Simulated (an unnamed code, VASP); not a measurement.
One calculation of W18S35O, two programs

```
W O S
1.0
     9.54000    0.00000    0.00000
    -4.77000    8.26188    0.00000
     0.00000    0.00000   12.50000
W O S
18 1 35
Direct
  0.11111 0.22222 0.24950
  0.11113 0.55550 0.24988
  0.11113 0.88896 0.24988
  0.44438 0.22221 0.24988
  0.44438 0.55550 0.24988
  0.44444 0.88889 0.24989
  0.77783 0.22221 0.24988
  0.77778 0.55556 0.24983
  0.77783 0.88896 0.24988
  0.21832 0.11502 0.75079
  0.21832 0.43663 0.75079
  0.22263 0.77798 0.74706
  0.55535 0.11070 0.74706
  0.55457 0.44395 0.74849
  0.55535 0.77798 0.74706
  0.89670 0.11502 0.75079
  0.88938 0.44395 0.74849
  0.88938 0.77876 0.74849
  0.11111 0.22222 0.66273
  0.11144 0.55100 0.62316
  0.11144 0.89377 0.62316
  0.43956 0.22190 0.62316
  0.43956 0.55100 0.62316
  0.44444 0.88889 0.62141
  0.78233 0.22190 0.62316
  0.77778 0.55556 0.62320
  0.78233 0.89377 0.62316
  0.22236 0.11097 0.12426
  0.22236 0.44473 0.12426
  0.22223 0.77778 0.12438
  0.55555 0.11110 0.12438
  0.55552 0.44442 0.12432
  0.55555 0.77778 0.12438
  0.88860 0.11097 0.12426
  0.88891 0.44442 0.12432
  0.88891 0.77782 0.12432
  0.11111 0.22222 0.88276
  0.11296 0.55618 0.87338
  0.11296 0.89012 0.87338
  0.44322 0.22037 0.87338
  0.44322 0.55618 0.87338
  0.44444 0.88889 0.87225
  0.77716 0.22037 0.87338
  0.77778 0.55556 0.87380
  0.77716 0.89012 0.87338
  0.22198 0.11135 0.37533
  0.22198 0.44396 0.37533
  0.22217 0.77775 0.37537
  0.55558 0.11116 0.37537
  0.55549 0.44441 0.37536
  0.55558 0.77775 0.37537
  0.88938 0.11135 0.37533
  0.88892 0.44441 0.37536
  0.88892 0.77784 0.37536
```

Alike in both runs: functional PBE; k mesh 3 × 3 × 2; occupations fermi-dirac, width 0.01 eV; no spin polarisation.

The unnamed code relaxed the structure, and its values are those at the end. VASP's run is a single point on that final structure, the one shown.

|  | VASP | unnamed code |
| --- | --- | --- |
| version | VASP 6.6.1 | unnamed code |
| potentials or method | VASP PAW PBE potentials, release 64 (W_sv, O, S) | plane-wave PAW, scalar-relativistic |
| plane-wave cutoff (eV) | 520 | 420 |
| valence electrons in the cell | 468 | 468 |

```csv
,VASP,unnamed code,unnamed code less VASP
gap on the k mesh at the Fermi level (eV),1.09,1.07,-0.017
pressure (GPa),0.9,0.9,+0.01
rms of the force components (eV/Å),0.016,0.004,-0.0115
```

With one functional, cell and mesh, what is left measures potentials, basis and numerics. The unnamed code's warnings: stress scf threshold loose.

Spin-orbit coupling is off throughout.

Cost of the runs:

- unnamed code: 6.0 min of wall time on 4 threads of an Arm Neoverse V1, started by `dft run input.yaml --threads 4 --pin off --max-ram 8192MiB --backend cpu --events-out ev --progress --plain --runs-dir out`.

Each run was timed once on a host shared with other jobs, which can slow it. The unnamed code's time covers its whole relaxation, of 6 steps. The unnamed code was a development build.
